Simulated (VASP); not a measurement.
Ni:

```xyz
8
Lattice="4.4398 0.0000 0.0000 0.0000 4.4398 0.0000 0.0000 0.0000 4.4398" Properties=species:S:1:pos:R:3 pbc="T T T"
Ni    0.0000    0.0000    0.0000
Ni    2.2199    2.2199    2.2199
Ni    1.1100    0.0000    2.2199
Ni    3.3299    0.0000    2.2199
Ni    2.2199    1.1100    0.0000
Ni    2.2199    3.3299    0.0000
Ni    0.0000    2.2199    1.1100
Ni    0.0000    2.2199    3.3299
```

```yaml
Program: VASP 6.6.1
Task: relaxation of cell and atoms
Functional: PBEsol
Potentials_or_basis: VASP PAW PBE potentials, release 64 (Ni)
Cutoff: 600 eV
k_mesh: 6 × 6 × 6
Occupations: fermi-dirac, width 0.1 eV
Spin: no spin polarisation
```

At the start: pressure -6.8 GPa; volume 10.94 Å³/atom.

Task: How do energy, volume and symmetry change on relaxing?

Result: Over 3 steps the energy falls by 8.0 meV/atom and the volume is 10.58 Å³/atom (-3.3 %); space group Pm-3n (No. 223, to 0.05 Å).

Step by step:
```tsv
step	energy change (eV)	largest force (eV/Å)	pressure (GPa)	volume (Å³)
1	0.0000	0.0000	-6.78	87.52
2	0.0039	0.0000	8.01	81.78
3	-0.0641	0.0000	-0.01	84.61
```

Final structure:
```cif
data_structure
_symmetry_space_group_name_H-M 'P 1'
_symmetry_Int_Tables_number 1
_cell_length_a 4.3901
_cell_length_b 4.3901
_cell_length_c 4.3901
_cell_angle_alpha 90.000
_cell_angle_beta 90.000
_cell_angle_gamma 90.000
_cell_volume 84.61
loop_
_atom_site_label
_atom_site_type_symbol
_atom_site_fract_x
_atom_site_fract_y
_atom_site_fract_z
_atom_site_occupancy
Ni1 Ni 0.00000 0.00000 0.00000 1
Ni2 Ni 0.50000 0.50000 0.50000 1
Ni3 Ni 0.25000 0.00000 0.50000 1
Ni4 Ni 0.75000 0.00000 0.50000 1
Ni5 Ni 0.50000 0.25000 0.00000 1
Ni6 Ni 0.50000 0.75000 0.00000 1
Ni7 Ni 0.00000 0.50000 0.25000 1
Ni8 Ni 0.00000 0.50000 0.75000 1
```

Caveat: the PAW data sets were made with another functional, which shifts forces and pressure a little; the run has no spin polarisation.

Timing: the PBEsol cell relaxation behind this (8 atoms in its input) needed 4.2 min on one MPI rank of Intel Xeon Platinum 8488C (Sapphire Rapids). The command was `mpirun -np 1 vasp_std > vasp.out`. The host was shared, so the time is rough.
